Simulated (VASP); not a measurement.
Fe:

```xyz
1
Lattice="2.3343 0.0000 0.0000 0.0000 2.3343 0.0000 0.0000 0.0000 2.3343" Properties=species:S:1:pos:R:3 pbc="T T T"
Fe    0.0000    0.0000    0.0000
```

| Quantity | Value |
| --- | --- |
| Program | VASP 6.6.1 |
| Task | relaxation of cell and atoms |
| Functional | PBEsol |
| Potentials or basis | VASP PAW PBE potentials, release 64 (Fe) |
| Cutoff | 600 eV |
| k mesh | 13 × 13 × 13 |
| Occupations | fermi-dirac, width 0.1 eV |
| Spin | no spin polarisation |

At the start: pressure -22.6 GPa; volume 12.72 Å³/atom.

**Question.** How do energy, volume and symmetry change on relaxing?

**Answer.** Over 7 steps the energy falls by 124.8 meV/atom and the volume is 11.15 Å³/atom (-12.3 %); space group Pm-3m (No. 221, to 0.05 Å).

Step by step:
```
step  energy change (eV)  largest force (eV/Å)  pressure (GPa)  volume (Å³)
   1              0.0000                0.0000          -22.56        12.72
   2              0.0518                0.0000           44.19         9.70
   3             -0.1246                0.0000           -0.86        11.19
   4             -0.1248                0.0000           -0.18        11.16
   5             -0.1247                0.0000            0.44        11.13
   6             -0.1247                0.0000           -0.43        11.17
   7             -0.1248                0.0000            0.00        11.15
```

Final structure:
```cif
data_structure
_symmetry_space_group_name_H-M 'P 1'
_symmetry_Int_Tables_number 1
_cell_length_a 2.2341
_cell_length_b 2.2341
_cell_length_c 2.2341
_cell_angle_alpha 90.000
_cell_angle_beta 90.000
_cell_angle_gamma 90.000
_cell_volume 11.15
loop_
_atom_site_label
_atom_site_type_symbol
_atom_site_fract_x
_atom_site_fract_y
_atom_site_fract_z
_atom_site_occupancy
Fe1 Fe 0.00000 0.00000 0.00000 1
```

Caveat: the PAW data sets were made with another functional, which shifts forces and pressure a little; the run has no spin polarisation.

Timing: the PBEsol cell relaxation behind this took 26 s on one MPI rank of Intel Xeon 6975P-C. Command: `mpirun -np 1 vasp_std > vasp.out`. The host was shared with other jobs.
